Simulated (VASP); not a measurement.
Wanted: the native input for a VASP 6.6.1 run.

| Quantity | Value |
| --- | --- |
| Task | single point |
| Functional | PBEsol |
| Potentials or basis | VASP PAW PBE potentials, release 64 (Ag) |
| Cutoff | 500 eV |
| k mesh | 8 × 8 × 8 |
| Occupations | gaussian, width 0.1 eV |
| Spin | no spin polarisation |
| Dipole correction | no |
| Further INCAR settings | ALGO = Normal; EDIFF = 1e-06; NBANDS = 12 |

The structure of Ag lies in POSCAR:

```
Ag
1.0
    0.0000000000      2.0427500000      2.0427500000
    2.0427500000      0.0000000000      2.0427500000
    2.0427500000      2.0427500000      0.0000000000
Ag
1
Direct
    0.0000000000      0.0000000000      0.0000000000
```

One way to write it, as run:

INCAR

```
PREC = Accurate
ENCUT = 500
EDIFF = 1E-6
ISMEAR = 0
SIGMA = 0.1
LREAL = F
LASPH = T
NELM = 120
ALGO = Normal
ISIF = 2
LWAVE = F
LCHARG = F
GGA = PS
NBANDS = 12
GGA_COMPAT = F
```

KPOINTS

```
regular mesh
0
Gamma
  8 8 8
```

Potentials or basis: VASP PAW PBE potentials, release 64 (Ag).

Launch:

```sh
$ cat potpaw_PBE.64/Ag/POTCAR > POTCAR
$ mpirun -np 1 vasp_std > vasp.out
```

Results of the run:

| Quantity | Value |
| --- | --- |
| Pressure | -2.1 GPa |
| Band gap on the k mesh | zero (an odd number of electrons rules out a gap without spin polarisation) |

Caveat: the PAW data sets were made with another functional, which shifts forces and pressure a little.

Run time: 5.2 s on 1 thread of Intel Xeon 8481C (shared host), peak memory 0.13 GiB.
